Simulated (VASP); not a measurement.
# Na3Re2Te2 (P6/mmm) in VASP: single point with PBE

Aim: the single point of Na3Re2Te2 with PBE.

Program: VASP 6.6.1. These are calculated values, not measurements. Logs are shortened: lines on timing, memory, paths and dates and some standing lists are left out, and cuts for length are marked.

## (1) The cell of the first run

It takes space group P6/mmm (No. 191, hexagonal). Conventional cell: a = 4.670 Å, b = 4.670 Å, c = 9.007 Å, α = 90.00°, β = 90.00°, γ = 120.00°. Na (site symmetry -6m2) has 3 Na at 2.70 Å and 6 Te at 3.15 Å within 3.6 Å. Na (site symmetry 6/mmm) has 6 Re at 2.70 Å and 2 Te at 2.88 Å within 3.6 Å. Within 3.6 Å of Re (site symmetry -6m2) lie 3 Na at 2.70 Å and 3 Re at 2.70 Å. Within 4.0 Å of Te (site symmetry 6mm) lie 7 Na at 2.88 to 3.15 Å and 1 Te at 3.25 Å and 6 Re at 3.94 Å.

The cell was generated, and may not be a known phase.

## (2) Single point, PBE

Input file INCAR:

```
SYSTEM = Na3Re2Te2
PREC = Accurate
ENCUT = 600
EDIFF = 1E-6
ISMEAR = 0
SIGMA = 0.2
LREAL = .FALSE.
LASPH = .TRUE.
NELM = 120
ALGO = Normal
ISIF = 2
LWAVE = .FALSE.
LCHARG = .FALSE.
GGA = PE
NBANDS = 32
GGA_COMPAT = .FALSE.
```

Input file KPOINTS:

```
Automatic mesh
0
G
  4 4 2
  0 0 0
```

Input file POSCAR:

```
Na3Re2Te2
1.0
    4.6697946441     -0.0000000027      0.0000000000
   -2.3348973197      4.0441607936      0.0000000000
    0.0000000000      0.0000000000      9.0070043179
Na Re Te
3 2 2
Direct
    0.3333333333      0.6666666667      0.0000000000
    0.6666666667      0.3333333333      0.0000000000
    0.0000000000      0.0000000000      0.5000000000
    0.3333333333      0.6666666667      0.5000000000
    0.6666666667      0.3333333333      0.5000000000
    0.0000000000      0.0000000000      0.8194439682
    0.0000000000      0.0000000000      0.1805560318
```

Potentials or basis: VASP PAW PBE potentials, release 64 (Na_pv, Re, Te).

Command:

```
$ cat potpaw_PBE.64/Na_pv/POTCAR potpaw_PBE.64/Re/POTCAR potpaw_PBE.64/Te/POTCAR > POTCAR
$ mpirun -np 1 vasp_std > vasp.out
```

OUTCAR:

```text
SYSTEM = Na3Re2Te2
   PREC = Accurate
   ENCUT = 600
   EDIFF = 1E-6
   ISMEAR = 0
   LREAL = .FALSE.
   LASPH = .TRUE.
   NELM = 120
   ISIF = 2
   GGA = PE

 ion  position               nearest neighbor table
   1  0.333  0.667  0.000-   2 2.70   2 2.70   2 2.70   7 3.15   6 3.15   7 3.15   6 3.15   7 3.15
                             6 3.15
   2  0.667  0.333  0.000-   1 2.70   1 2.70   1 2.70   7 3.15   6 3.15   6 3.15   7 3.15   6 3.15
                             7 3.15
   3  0.000  0.000  0.500-   4 2.70   5 2.70   4 2.70   5 2.70   5 2.70   4 2.70   6 2.88   7 2.88

   4  0.333  0.667  0.500-   3 2.70   5 2.70   5 2.70   3 2.70   3 2.70   5 2.70
   5  0.667  0.333  0.500-   3 2.70   4 2.70   4 2.70   3 2.70   3 2.70   4 2.70
   6  0.000  0.000  0.819-   3 2.88   2 3.15   1 3.15   1 3.15   2 3.15   2 3.15   1 3.15   7 3.25

   7  0.000  0.000  0.181-   3 2.88   2 3.15   1 3.15   1 3.15   2 3.15   2 3.15   1 3.15   6 3.25

  LATTYP: Found a hexagonal cell.
 ALAT       =     4.6697946441
 C/A-ratio  =     1.9287795298

  Lattice vectors:

 A1 = (   4.6697946441,  -0.0000000027,   0.0000000000)
 A2 = (  -2.3348973197,   4.0441607936,   0.0000000000)
 A3 = (   0.0000000000,   0.0000000000,   9.0070043179)

Analysis of symmetry for initial positions (statically):
=====================================================================
 Subroutine PRICEL returns:
 Original cell was already a primitive cell.

 Routine SETGRP: Setting up the symmetry group for a
 hexagonal supercell.

 Subroutine GETGRP returns: Found 24 space group operations
 (whereof 24 operations were pure point group operations)
 out of a pool of 24 trial point group operations.

The static configuration has the point symmetry D_6h.

Analysis of symmetry for dynamics (positions and initial velocities):
=====================================================================
 Subroutine PRICEL returns:
 Original cell was already a primitive cell.

 Routine SETGRP: Setting up the symmetry group for a
 hexagonal supercell.

 Subroutine GETGRP returns: Found 24 space group operations
 (whereof 24 operations were pure point group operations)
 out of a pool of 24 trial point group operations.

The dynamic configuration has the point symmetry D_6h.

 Subroutine INISYM returns: Found 24 space group operations
 (whereof 24 operations are pure point group operations),
 and found     1 'primitive' translations

[... 89 lines left out ...]
   EDIFFG = 0.1E-04   stopping-criterion for IOM
   NSW    =      0    number of steps for IOM
   IBRION =     -1    ionic relax: 0-MD 1-quasi-New 2-CG
   NFREE  =      0    steps in history (QN), initial steepest desc. (CG)
   ISIF   =      2    stress and relaxation
   ISYM   =      2    0-nonsym 1-usesym 2-fastsym
   POTIM  = 0.5000    time-step for ionic-motion
   TEBEG  =    0.0;   TEEND  =   0.0 temperature during run
   PSTRESS=    0.0 pullay stress
   NELECT =      47.0000    total number of electrons
   NUPDOWN=      -1.0000    fix difference up-down
   EMIN   =  10.00;   EMAX   =-10.00  energy-range for DOS
   EFERMI =   0.00;   METHOD = LEGACY
   ISMEAR =     0;   SIGMA  =   0.20  broadening in eV -4-tet -1-fermi 0-gaus
   EFERMI_NEDOS =   21; number of points for ismear=-14 and -15
   IALGO  =     38    algorithm
   IMIX   =      4    mixing-type and parameters
     AMIX     =   0.40;   BMIX     =  1.00
     AMIX_MAG =   1.60;   BMIX_MAG =  1.00
  volume/ion in A,a.u.               =      24.30       163.99
  Fermi-wavevector in a.u.,A,eV,Ry     =   1.066282  2.014980 15.469233  1.136957
  Thomas-Fermi vector in A             =   2.201861
   LORBIT       =      0    0 simple, 1 ext, 2 COOP (PROOUT), +10 PAW based schemes
   GGA     = PE    functional components
   LHFCALC =     F    Hartree Fock is set to
   AEXX    =    0.0000 exact exchange contribution
   IVDW    =     0    specifies the selected vdW correction
   LEPSILON=     F    determine dielectric tensor
   LRPA    =     F    only Hartree local field effects (RPA)
 non-spin polarized calculation
 Gauss-broadening in eV      SIGMA  =   0.20
  energy-cutoff  :      600.00
  volume of cell :      170.10
 maximum number of plane-waves:      5704
 NGX is ok and might be reduce to    40

 number of electron      46.9999985 magnetization

 Free energy of the ion-electron system (eV)
  ---------------------------------------------------
  ext. energy  EPLUGINS =         0.00000000
  ---------------------------------------------------
  free energy    TOTEN  =       -28.47425400 eV

  energy without entropy =      -28.34458516  energy(sigma->0) =      -28.40941958

 E-fermi :   3.7238     XC(G=0):  -9.4107

 val. band max:        3.6623049483   @ k =   0.2500  -0.0000   0.5000
 cond. band min:       3.7248903711   @ k =   0.2500   0.2500   0.0000
 fundamental gap:      0.0625854228
 Fermi energy:         3.7238213108

 k-point     1 :       0.0000    0.0000    0.0000
  band No.  band energies     occupation
      1     -20.7627      2.00000
      2     -20.7627      2.00000
      3     -20.5956      2.00000
      4     -20.5364      2.00000
      5     -20.5364      2.00000
      6     -20.5226      2.00000
[... 269 lines left out ...]
     31       7.1796      0.00000
     32       8.1452      0.00000

------------------------ aborting loop because EDIFF is reached ----------------------------------------

  FORCE on cell =-STRESS in cart. coord.  units (eV):
  Direction    XX          YY          ZZ          XY          YZ          ZX
  --------------------------------------------------------------------------------------
  -------------------------------------------------------------------------------------
  Total       -0.0928521     -0.0928521      0.7134975     -0.0000000      0.0000000      0.0000000
  in kB       -0.8745721     -0.8745721      6.7204210     -0.0000000      0.0000000      0.0000000
  external PRESSURE =       1.6570923 kB  Pullay stress =       0.0000000 kB

 VOLUME and BASIS-vectors are now :
 -----------------------------------------------------------------------------
  energy-cutoff  :      600.00
  volume of cell :      170.10
      direct lattice vectors                 reciprocal lattice vectors
     4.669794644 -0.000000003  0.000000000     0.214142179  0.123635044  0.000000000
    -2.334897320  4.044160794  0.000000000     0.000000000  0.247270089  0.000000000
     0.000000000  0.000000000  9.007004318     0.000000000  0.000000000  0.111024705

 POSITION                                       TOTAL-FORCE (eV/Angst)
 -----------------------------------------------------------------------------------
      0.00000      2.69611      0.00000        -0.000000     -0.000000      0.000000
      2.33490      1.34805      0.00000         0.000000      0.000000      0.000000
      0.00000      0.00000      4.50350         0.000000     -0.000000      0.000000
      0.00000      2.69611      4.50350         0.000000     -0.000000      0.000000
      2.33490      1.34805      4.50350        -0.000000      0.000000      0.000000
      0.00000      0.00000      7.38074         0.000000     -0.000000     -0.012337
      0.00000      0.00000      1.62627         0.000000     -0.000000      0.012337
 -----------------------------------------------------------------------------------
    total drift:                                0.000000     -0.000000      0.000000

  FREE ENERGIE OF THE ION-ELECTRON SYSTEM (eV)
  ---------------------------------------------------
  free  energy   TOTEN  =       -28.4742539966 eV

  energy  without entropy=      -28.3445851600  energy(sigma->0) =      -28.40941958
```

stdout:

```text
POSCAR found type information on POSCAR NaReTe
 POSCAR found :  3 types and       7 ions
 scaLAPACK will be used
 LDA part: xc-table for (Slater+PW92), standard interpolation
 POSCAR, INCAR and KPOINTS ok, starting setup
 FFT: planning ... GRIDC
 FFT: planning ... GRID_SOFT
 FFT: planning ... GRID
 WAVECAR not read
 entering main loop
```

Wall time 58 s (1 thread of Intel Xeon 8481C, shared host); peak memory 0.35 GiB.

What came out:

```yaml
Free_energy: -28.4743 eV
Pressure: 0.2 GPa
Largest_force: 0.012 eV/Å
Band_gap_on_the_k_mesh: zero (an odd number of electrons rules out a gap without spin polarisation)
```

Forces on the atoms (eV/Å):
```
Na   0.000  0.000  0.000
Na   0.000  0.000  0.000
Na   0.000  0.000  0.000
Re   0.000  0.000  0.000
Re   0.000  0.000  0.000
Te   0.000  0.000 -0.012
Te   0.000  0.000  0.012
```

Stress tensor (GPa, compression positive):
```
-0.09  0.00  0.00
 0.00 -0.09  0.00
 0.00  0.00  0.67
```

Levels at points of the mesh, in eV from the Fermi level:
| k point | band 22 | band 23 | band 24 | band 25 | band 26 | band 27 |
| --- | --- | --- | --- | --- | --- | --- |
| (0.00, 0.00, 0.00) | -0.88 | -0.74 | -0.61 | -0.61 | 0.60 | 1.03 |
| (0.50, 0.00, 0.00) | -0.36 | -0.24 | -0.13 | 0.18 | 0.84 | 1.27 |
| (0.00, 0.00, 0.50) | -1.20 | -0.07 | -0.07 | 0.61 | 0.80 | 0.80 |
| (0.50, 0.00, 0.50) | -0.91 | -0.17 | -0.11 | 0.12 | 1.27 | 1.37 |

Caveat: the k points lie up to 0.39 Å⁻¹ apart, too coarse for converged energies and pressures of a metal; spin-orbit coupling is left out, which moves the levels of the heavy elements.

The gap in the log of VASP goes by the Fermi energy; the results here count the filled bands.